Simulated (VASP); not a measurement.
Set up this calculation in VASP 6.6.1, as the native input.

```yaml
Task: single point
Functional: PBE
Potentials_or_basis: VASP PAW PBE potentials, release 64 (Ba_sv, O, Zr_sv)
Cutoff: 600 eV
k_mesh: 6 × 6 × 6
Occupations: gaussian, width 0.02 eV
Spin: no spin polarisation
Dipole_correction: no
Further_INCAR_settings: ALGO = Normal; EDIFF = 1e-06; NBANDS = 28
```

The structure of BaZrO3 lies in POSCAR:

```
BaZrO3
1.0
    4.2272125848      0.0000000000      0.0000000000
    0.0000000000      4.2272125848      0.0000000000
    0.0000000000      0.0000000000      4.2272125848
Ba O Zr
1 3 1
Direct
    0.0000000000      0.0000000000      0.0000000000
    0.5000000000      0.5000000000      0.0000000000
    0.0000000000      0.5000000000      0.5000000000
    0.5000000000      0.0000000000      0.5000000000
    0.5000000000      0.5000000000      0.5000000000
```

These files were run (other wordings do the same):

INCAR

```
SYSTEM = BaZrO3
  PREC = Accurate
  ENCUT = 600
  EDIFF = 1E-6
  ISMEAR = 0
  SIGMA = 0.02
  LREAL = .FALSE.
  LASPH = .TRUE.
  NELM = 120
  ALGO = Normal
  ISIF = 2
  LWAVE = .FALSE.
  LCHARG = .TRUE.
  GGA = PE
  LELF = .TRUE.
  LVHAR = .TRUE.
  NBANDS = 28
  GGA_COMPAT = .FALSE.
```

KPOINTS

```
regular mesh
0
G
  6 6 6
  0 0 0
```

Potentials or basis: VASP PAW PBE potentials, release 64 (Ba_sv, O, Zr_sv).

Command:

```console
$ cat potpaw_PBE.64/Ba_sv/POTCAR potpaw_PBE.64/O/POTCAR potpaw_PBE.64/Zr_sv/POTCAR > POTCAR
$ mpirun -np 1 vasp_std > vasp.out
```

It gave:

```yaml
Pressure: 0.8 GPa
Band_gap_on_the_k_mesh: 3.13 eV (least direct gap 3.38 eV)
```

Caveat: spin-orbit coupling is left out, which moves the levels of the heavy elements.

Wall time 2.7 min on 1 thread of AMD EPYC 7571, with other jobs on the host, peak memory 0.2 GiB.
